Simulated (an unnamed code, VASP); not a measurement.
# One calculation of BeS, two programs

File INCAR:

```
  PREC = Accurate
  ENCUT = 600
  EDIFF = 1E-6
  ISMEAR = 0
  SIGMA = 0.1
  LREAL = False
  LASPH = True
  NELM = 120
  ALGO = Normal
  ISIF = 2
  LWAVE = False
  LCHARG = True
  GGA = CA
  LELF = True
  LVHAR = True
  NBANDS = 11
  GGA_COMPAT = False
```

The input KPOINTS:

```
Automatic mesh
0
Gamma
  6 6 6
```

Contents of POSCAR:

```
BeS
1.0
    0.0000000000      2.4350000000      2.4350000000
    2.4350000000      0.0000000000      2.4350000000
    2.4350000000      2.4350000000      0.0000000000
Be S
1 1
Direct
    0.0000000000      0.0000000000      0.0000000000
    0.2500000000      0.2500000000      0.2500000000
```

Input for the unnamed code:

```yaml
crystal:
  lattice:
    - [0.0, 2.435, 2.435]
    - [2.435, 0.0, 2.435]
    - [2.435, 2.435, 0.0]
  atoms:
    - { symbol: Be, position: [0.0, 0.0, 0.0] }
    - { symbol: S, position: [0.25, 0.25, 0.25] }
basis:
  ecutwfc: 420
kpoints:
  mp_grid: { grid: [6, 6, 6] }
hamiltonian:
  xc: lda
  pseudopotentials: { kind: paw, paw: { folder: soft_1 } }
scf:
  occupations: { method: gaussian, width: 0.1 }
output:
  forces: true
  stress: true
  eigenvalues: true
```

Alike in both runs: task single point; functional LDA; k mesh 6 × 6 × 6; occupations gaussian, width 0.1 eV; no spin polarisation.

|  | VASP | unnamed code |
| --- | --- | --- |
| version | VASP 6.6.1 | unnamed code |
| potentials or method | VASP PAW LDA potentials, release 64 (Be, S), cutoff 600 eV | scalar-relativistic, plane waves, PAW |
| valence electrons in the cell | 8 | 8 |

VASP gave:

- gap on the k mesh at the Fermi level (eV): 2.93
- least direct gap on the mesh (eV): 5.55
- pressure (GPa): -4.2

Task: Which values does the unnamed code return?

Result: gap on the k mesh at the Fermi level (eV): 2.92; least direct gap on the mesh (eV): 5.52; pressure (GPa): -4.3.

LDA's correlation is that of Perdew and Zunger in VASP and of Perdew and Wang (1992) in the unnamed code.

Run times:

- unnamed code: 0.21 s of wall time on 4 threads of an Intel Xeon 6975P-C (Granite Rapids), started by `dft run input.yaml --threads 4 --pin off --max-ram 10240MiB --backend cpu --events-out ev --progress --plain --runs-dir out`.

Each run was timed once on a host shared with other jobs, which can slow it. A run may also have computed things that aren't shown. The unnamed code was a development build. These times show the scale of the cost.
